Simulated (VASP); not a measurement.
# CsBr (Pm-3m) in VASP: notebook

The runs below take CsBr through single point, with PBE.

All numbers are computed with VASP 6.6.1; they aren't measurements. Logs are shortened: lines on timing, memory, paths and dates and some standing lists are left out, and cuts for length are marked.

## Step 1: The cell of the first run

It takes space group Pm-3m (No. 221, cubic). The conventional cell has a = 4.433 Å, b = 4.433 Å, c = 4.433 Å, α = 90.00°, β = 90.00°, γ = 90.00°. Within 5.0 Å of Cs (site symmetry m-3m) lie 8 Br at 3.84 Å and 6 Cs at 4.43 Å. Within 5.0 Å of Br (site symmetry m-3m) lie 8 Cs at 3.84 Å and 6 Br at 4.43 Å.

## Step 2: Single point, PBE (volume scaled by 1.03)

INCAR

```
ALGO = Normal
EDIFF = 1E-6
ENCUT = 500
GGA = PE
GGA_COMPAT = F
ISIF = 2
ISMEAR = 0
LASPH = T
LCHARG = F
LREAL = F
LWAVE = F
NBANDS = 15
NELM = 120
PREC = Accurate
SIGMA = 0.02
```

KPOINTS

```
k-points
0
Gamma
  6 6 6
```

POSCAR

```
CsBr
1.0
    4.4327716099      0.0000000000      0.0000000000
    0.0000000000      4.4327716099      0.0000000000
    0.0000000000      0.0000000000      4.4327716099
Cs Br
1 1
Direct
    0.0000000000      0.0000000000      0.0000000000
    0.5000000000      0.5000000000      0.5000000000
```

Potentials or basis: VASP PAW PBE potentials, release 64 (Cs_sv, Br).

Launch:

```sh
$ cat potpaw_PBE.64/Cs_sv/POTCAR potpaw_PBE.64/Br/POTCAR > POTCAR
$ mpirun -np 1 vasp_std > vasp.out
```

OUTCAR:

```text
EDIFF = 1E-6
   ENCUT = 500
   GGA = PE
   ISIF = 2
   ISMEAR = 0
   LASPH = T
   LREAL = F
   NELM = 120
   PREC = Accurate

 ion  position               nearest neighbor table
   1  0.000  0.000  0.000-
   2  0.500  0.500  0.500-

  LATTYP: Found a simple cubic cell.
 ALAT       =     4.4327716099

  Lattice vectors:

 A1 = (   4.4327716099,   0.0000000000,   0.0000000000)
 A2 = (   0.0000000000,   4.4327716099,   0.0000000000)
 A3 = (   0.0000000000,   0.0000000000,   4.4327716099)

Analysis of symmetry for initial positions (statically):
=====================================================================
 Subroutine PRICEL returns:
 Original cell was already a primitive cell.

 Routine SETGRP: Setting up the symmetry group for a
 simple cubic supercell.

 Subroutine GETGRP returns: Found 48 space group operations
 (whereof 48 operations were pure point group operations)
 out of a pool of 48 trial point group operations.

The static configuration has the point symmetry O_h .

Analysis of symmetry for dynamics (positions and initial velocities):
=====================================================================
 Subroutine PRICEL returns:
 Original cell was already a primitive cell.

 Routine SETGRP: Setting up the symmetry group for a
 simple cubic supercell.

 Subroutine GETGRP returns: Found 48 space group operations
 (whereof 48 operations were pure point group operations)
 out of a pool of 48 trial point group operations.

The dynamic configuration has the point symmetry O_h .

 Subroutine INISYM returns: Found 48 space group operations
 (whereof 48 operations are pure point group operations),
 and found     1 'primitive' translations

----------------------------------------------------------------------------------------

                                     Primitive cell

  volume of cell :      87.1016

  direct lattice vectors                    reciprocal lattice vectors
     4.432771610  0.000000000  0.000000000     0.225592493  0.000000000  0.000000000
     0.000000000  4.432771610  0.000000000     0.000000000  0.225592493  0.000000000
     0.000000000  0.000000000  4.432771610     0.000000000  0.000000000  0.225592493

  length of vectors
     4.432771610  4.432771610  4.432771610     0.225592493  0.225592493  0.225592493

  position of ions in fractional coordinates (direct lattice)
     0.000000000  0.000000000  0.000000000
     0.500000000  0.500000000  0.500000000

  ion indices of the primitive-cell ions
   primitive index   ion index
                 1           1
                 2           2

----------------------------------------------------------------------------------------

 KPOINTS: k-points

Automatic generation of k-mesh.
 Grid dimensions read from file:
 generate k-points for:    6    6    6

 Generating k-lattice:

  Cartesian coordinates                     Fractional coordinates (reciprocal lattice)
     0.037598749  0.000000000  0.000000000     0.166666667  0.000000000  0.000000000
     0.000000000  0.037598749  0.000000000     0.000000000  0.166666667  0.000000000
     0.000000000  0.000000000  0.037598749     0.000000000  0.000000000  0.166666667

  Length of vectors
     0.037598749  0.037598749  0.037598749

  Shift w.r.t. Gamma in fractional coordinates (k-lattice)
     0.000000000  0.000000000  0.000000000

 Subroutine IBZKPT returns following result:
 ===========================================

 Found     20 irreducible k-points:

 Following reciprocal coordinates:
            Coordinates               Weight
  0.000000  0.000000  0.000000      1.000000
  0.166667  0.000000  0.000000      6.000000
  0.333333  0.000000  0.000000      6.000000
  0.500000  0.000000  0.000000      3.000000
  0.166667  0.166667  0.000000     12.000000
  0.333333  0.166667  0.000000     24.000000
[... 12 lines left out ...]
  0.500000  0.500000  0.333333      6.000000
  0.500000  0.500000  0.500000      1.000000
   k-points           NKPTS =     20   k-points in BZ     NKDIM =     20   number of bands    NBANDS=     15
   number of dos      NEDOS =    301   number of ions     NIONS =      2
   total plane-waves  NPLWV =  32768
   dimension x,y,z NGX =    32 NGY =   32 NGZ =   32
   dimension x,y,z NGXF=    64 NGYF=   64 NGZF=   64
   ions per type =               1   1
   NGX,Y,Z   is equivalent  to a cutoff of  12.00, 12.00, 12.00 a.u.
   NGXF,Y,Z  is equivalent  to a cutoff of  24.00, 24.00, 24.00 a.u.
 SYSTEM =  unknown system
   PREC   = accura    normal or accurate (medium, high low for compatibility)
   ISTART =      0    job   : 0-new  1-cont  2-samecut
   ICHARG =      2    charge: 1-file 2-atom 10-const
   ISPIN  =      1    spin polarized calculation?
   LNONCOLLINEAR =      F non collinear calculations
   LSORBIT =      F    spin-orbit coupling
   LASPH  =      T    aspherical Exc in radial PAW
   ENCUT  =  500.0 eV  36.75 Ry    6.06 a.u.   8.08  8.08  8.08*2*pi/ulx,y,z
   NELM   =    120;   NELMIN=  2; NELMDL= -5     # of ELM steps
   EDIFF  = 0.1E-05   stopping-criterion for ELM
   LREAL  =      F    real-space projection
   EDIFFG = 0.1E-04   stopping-criterion for IOM
   NSW    =      0    number of steps for IOM
   IBRION =     -1    ionic relax: 0-MD 1-quasi-New 2-CG
   NFREE  =      0    steps in history (QN), initial steepest desc. (CG)
   ISIF   =      2    stress and relaxation
   ISYM   =      2    0-nonsym 1-usesym 2-fastsym
   POTIM  = 0.5000    time-step for ionic-motion
   TEBEG  =    0.0;   TEEND  =   0.0 temperature during run
   PSTRESS=    0.0 pullay stress
   NELECT =      16.0000    total number of electrons
   NUPDOWN=      -1.0000    fix difference up-down
   EMIN   =  10.00;   EMAX   =-10.00  energy-range for DOS
   EFERMI =   0.00;   METHOD = LEGACY
   ISMEAR =     0;   SIGMA  =   0.02  broadening in eV -4-tet -1-fermi 0-gaus
   EFERMI_NEDOS =   21; number of points for ismear=-14 and -15
   IALGO  =     38    algorithm
   IMIX   =      4    mixing-type and parameters
     AMIX     =   0.40;   BMIX     =  1.00
     AMIX_MAG =   1.60;   BMIX_MAG =  1.00
  volume/ion in A,a.u.               =      43.55       293.90
  Fermi-wavevector in a.u.,A,eV,Ry     =   0.930621  1.758619 11.783397  0.866055
  Thomas-Fermi vector in A             =   2.057028
   LORBIT       =      0    0 simple, 1 ext, 2 COOP (PROOUT), +10 PAW based schemes
   GGA     = PE    functional components
   LHFCALC =     F    Hartree Fock is set to
   AEXX    =    0.0000 exact exchange contribution
   IVDW    =     0    specifies the selected vdW correction
   LEPSILON=     F    determine dielectric tensor
   LRPA    =     F    only Hartree local field effects (RPA)
 non-spin polarized calculation
 Gauss-broadening in eV      SIGMA  =   0.02
  energy-cutoff  :      500.00
  volume of cell :       87.10
 maximum number of plane-waves:      2272
   NGX = 17   NGY = 17   NGZ = 17

 number of electron      16.0000001 magnetization

 Free energy of the ion-electron system (eV)
  ---------------------------------------------------
  ext. energy  EPLUGINS =         0.00000000
  ---------------------------------------------------
  free energy    TOTEN  =        -6.02227458 eV

  energy without entropy =       -6.02227458  energy(sigma->0) =       -6.02227458

 E-fermi :  -0.5760     XC(G=0):  -7.6337

 val. band max:       -0.7531238055   @ k =   0.5000   0.5000   0.0000
 cond. band min:       3.3864347944   @ k =   0.0000   0.0000   0.0000
 fundamental gap:      4.1395585999
 Fermi energy:        -0.5760082594

 k-point     1 :       0.0000    0.0000    0.0000
  band No.  band energies     occupation
      1     -20.7057      2.00000
      2     -13.0179      2.00000
      3      -7.3365      2.00000
      4      -7.3365      2.00000
      5      -7.3365      2.00000
      6      -0.7842      2.00000
      7      -0.7842      2.00000
      8      -0.7842      2.00000
      9       3.3864      0.00000
     10       4.2273      0.00000
     11       4.2273      0.00000
     12       8.0277      0.00000
     13       8.0277      0.00000
     14       8.0277      0.00000
     15      10.9386      0.00000

 k-point     2 :       0.1667    0.0000    0.0000
  band No.  band energies     occupation
      1     -20.6972      2.00000
      2     -13.0174      2.00000
      3      -7.4210      2.00000
      4      -7.3189      2.00000
      5      -7.3189      2.00000
      6      -1.1256      2.00000
      7      -0.8178      2.00000
      8      -0.8178      2.00000
      9       3.9689      0.00000
     10       4.3877      0.00000
     11       4.7452      0.00000
     12       7.8844      0.00000
     13       7.8844      0.00000
     14       8.1498      0.00000
     15       9.7098      0.00000

 k-point     3 :       0.3333    0.0000    0.0000
  band No.  band energies     occupation
      1     -20.6801      2.00000
      2     -13.0173      2.00000
      3      -7.5783      2.00000
      4      -7.2831      2.00000
      5      -7.2831      2.00000
      6      -1.6674      2.00000
      7      -0.8872      2.00000
      8      -0.8872      2.00000
      9       4.8057      0.00000
     10       5.2087      0.00000
     11       5.8878      0.00000
     12       7.7331      0.00000
     13       7.7331      0.00000
     14       8.2316      0.00000
     15       8.4431      0.00000

 k-point     4 :       0.5000    0.0000    0.0000
  band No.  band energies     occupation
      1     -20.6715      2.00000
      2     -13.0177      2.00000
      3      -7.6516      2.00000
      4      -7.2649      2.00000
      5      -7.2649      2.00000
      6      -1.8957      2.00000
      7      -0.9230      2.00000
      8      -0.9230      2.00000
      9       5.1157      0.00000
     10       6.0555      0.00000
     11       6.4508      0.00000
     12       7.5503      0.00000
     13       7.7217      0.00000
     14       7.7217      0.00000
     15       8.6288      0.00000
[... 235 lines left out ...]
 k-point    18 :       0.5000    0.3333    0.3333
  band No.  band energies     occupation
      1     -20.6268      2.00000
      2     -12.9095      2.00000
      3      -7.6956      2.00000
      4      -7.5912      2.00000
      5      -7.5580      2.00000
      6      -1.5747      2.00000
      7      -1.5483      2.00000
      8      -1.3435      2.00000
      9       5.9848      0.00000
     10       6.1921      0.00000
     11       6.8202      0.00000
     12       6.9971      0.00000
     13       7.5362      0.00000
     14       8.3105      0.00000
     15      10.0611      0.00000

 k-point    19 :       0.5000    0.5000    0.3333
  band No.  band energies     occupation
      1     -20.6195      2.00000
      2     -12.8936      2.00000
      3      -7.6810      2.00000
      4      -7.6810      2.00000
      5      -7.5472      2.00000
      6      -1.6247      2.00000
      7      -1.6247      2.00000
      8      -1.5219      2.00000
      9       6.4383      0.00000
     10       6.5599      0.00000
     11       6.7534      0.00000
     12       6.7534      0.00000
     13       8.4737      0.00000
     14       8.4737      0.00000
     15       9.8861      0.00000

 k-point    20 :       0.5000    0.5000    0.5000
  band No.  band energies     occupation
      1     -20.6122      2.00000
      2     -12.8795      2.00000
      3      -7.6494      2.00000
      4      -7.6494      2.00000
      5      -7.6494      2.00000
      6      -1.7278      2.00000
      7      -1.7278      2.00000
      8      -1.7278      2.00000
      9       7.0981      0.00000
     10       7.0981      0.00000
     11       7.0981      0.00000
     12       7.9266      0.00000
     13       7.9266      0.00000
     14       7.9266      0.00000
     15       9.9294      0.00000

------------------------ aborting loop because EDIFF is reached ----------------------------------------

  FORCE on cell =-STRESS in cart. coord.  units (eV):
  Direction    XX          YY          ZZ          XY          YZ          ZX
  --------------------------------------------------------------------------------------
  -------------------------------------------------------------------------------------
  Total       -0.1639446     -0.1639446     -0.1639446      0.0000000      0.0000000      0.0000000
  in kB       -3.0156555     -3.0156555     -3.0156555      0.0000000      0.0000000      0.0000000
  external PRESSURE =      -3.0156555 kB  Pullay stress =       0.0000000 kB

 VOLUME and BASIS-vectors are now :
 -----------------------------------------------------------------------------
  energy-cutoff  :      500.00
  volume of cell :       87.10
      direct lattice vectors                 reciprocal lattice vectors
     4.432771610  0.000000000  0.000000000     0.225592493  0.000000000  0.000000000
     0.000000000  4.432771610  0.000000000     0.000000000  0.225592493  0.000000000
     0.000000000  0.000000000  4.432771610     0.000000000  0.000000000  0.225592493

 POSITION                                       TOTAL-FORCE (eV/Angst)
 -----------------------------------------------------------------------------------
      0.00000      0.00000      0.00000         0.000000      0.000000      0.000000
      2.21639      2.21639      2.21639         0.000000      0.000000      0.000000
 -----------------------------------------------------------------------------------
    total drift:                                0.000000      0.000000     -0.000000

  FREE ENERGIE OF THE ION-ELECTRON SYSTEM (eV)
  ---------------------------------------------------
  free  energy   TOTEN  =        -6.0222745816 eV

  energy  without entropy=       -6.0222745816  energy(sigma->0) =       -6.02227458
```

Wall time 7.5 s (1 thread of Intel Xeon 6975P-C (Granite Rapids), shared host); peak memory 0.18 GiB.

What came out:

* Free energy: -6.0223 eV
* Pressure: -0.3 GPa
* Band gap on the k mesh: 4.14 eV, indirect (least direct gap 4.17 eV)

Levels at points of the mesh, in eV from the valence-band top:
```tsv
k point	band 6	band 7	band 8	band 9	band 10	band 11
(0.00, 0.00, 0.00)	-0.03	-0.03	-0.03	4.14	4.98	4.98
(0.50, 0.00, 0.00)	-1.14	-0.17	-0.17	5.87	6.81	7.20
(0.50, 0.50, 0.00)	-0.56	-0.56	0.00	5.18	5.41	7.10
(0.50, 0.50, 0.50)	-0.97	-0.97	-0.97	7.85	7.85	7.85
```

Caveat: spin-orbit coupling is left out, which moves the levels of the heavy elements. A k mesh can miss the band edges.

## Step 3: Single point, PBE (volume scaled by 1.06)

INCAR is that of step 2.

KPOINTS is that of step 2.

POSCAR

```
CsBr
1.0
    4.4753970287      0.0000000000      0.0000000000
    0.0000000000      4.4753970287      0.0000000000
    0.0000000000      0.0000000000      4.4753970287
Cs Br
1 1
Direct
    0.0000000000      0.0000000000      0.0000000000
    0.5000000000      0.5000000000      0.5000000000
```

Potentials or basis: VASP PAW PBE potentials, release 64 (Cs_sv, Br).

Launch:

```sh
$ cat potpaw_PBE.64/Cs_sv/POTCAR potpaw_PBE.64/Br/POTCAR > POTCAR
$ mpirun -np 1 vasp_std > vasp.out
```

Run time: 10 s. Hardware: 1 thread of Intel Xeon 6975P-C (Granite Rapids), shared host; peak memory 0.21 GiB.

It converged, with:

* Free energy: -6.0153 eV
* Pressure: -0.6 GPa
* Band gap on the k mesh: 4.04 eV, indirect (least direct gap 4.08 eV)

Levels at points of the mesh, in eV from the valence-band top:
```tsv
k point	band 6	band 7	band 8	band 9	band 10	band 11
(0.00, 0.00, 0.00)	-0.04	-0.04	-0.04	4.04	4.99	4.99
(0.50, 0.00, 0.00)	-1.09	-0.16	-0.16	5.85	6.67	7.05
(0.50, 0.50, 0.00)	-0.55	-0.55	0.00	5.15	5.38	7.06
(0.50, 0.50, 0.50)	-0.92	-0.92	-0.92	7.72	7.72	7.72
```

Caveat: spin-orbit coupling is left out, which moves the levels of the heavy elements.

(Part 1 of 2 ends here.)
